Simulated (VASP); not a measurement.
Input of a VASP 6.6.1 run:

The input INCAR:

```
SYSTEM = Tl2Zn
PREC = Accurate
ENCUT = 500
EDIFF = 1E-6
ISMEAR = 0
SIGMA = 0.1
LREAL = .False.
LASPH = .True.
NELM = 120
ALGO = Normal
ISIF = 2
LWAVE = .False.
LCHARG = .False.
GGA = PE
NBANDS = 26
GGA_COMPAT = .False.
```

Contents of KPOINTS:

```
regular mesh
0
Gamma
  6 6 4
  0 0 0
```

Contents of POSCAR:

```
Tl2Zn
1.0
    3.5671188056      0.0000000000      0.0000000000
   -1.7835594028      3.0892155040      0.0000000000
    0.0000000000      0.0000000000      7.5276445872
Zn Tl
1 2
Direct
    0.0000000000      0.0000000000      0.5000000000
    0.6666666667      0.3333333333      0.2081615183
    0.6666666667      0.3333333333      0.7918384817
```

Potentials or basis: VASP PAW PBE potentials, release 64 (Zn, Tl_d).

Launch:

```bash
$ cat potpaw_PBE.64/Zn/POTCAR potpaw_PBE.64/Tl_d/POTCAR > POTCAR
$ mpirun -np 1 vasp_std > vasp.out
```

Question: What does it give for the band gap on the k mesh?

Answer: Zero (bands 19 and 20 overlap by 4.16 eV).

Question: What does it give for the pressure?

Answer: 0.1 GPa.

Forces on the atoms (eV/Å):
```
Zn   0.000  0.000  0.000
Tl   0.000  0.000 -0.022
Tl   0.000  0.000  0.022
```

Caveat: spin-orbit coupling is left out, which moves the levels of the heavy elements.

Timing: the PBE single point behind this (3 atoms in its input) took 38 s of wall time on one MPI rank of Intel Xeon 8481C. The host was shared with other jobs.
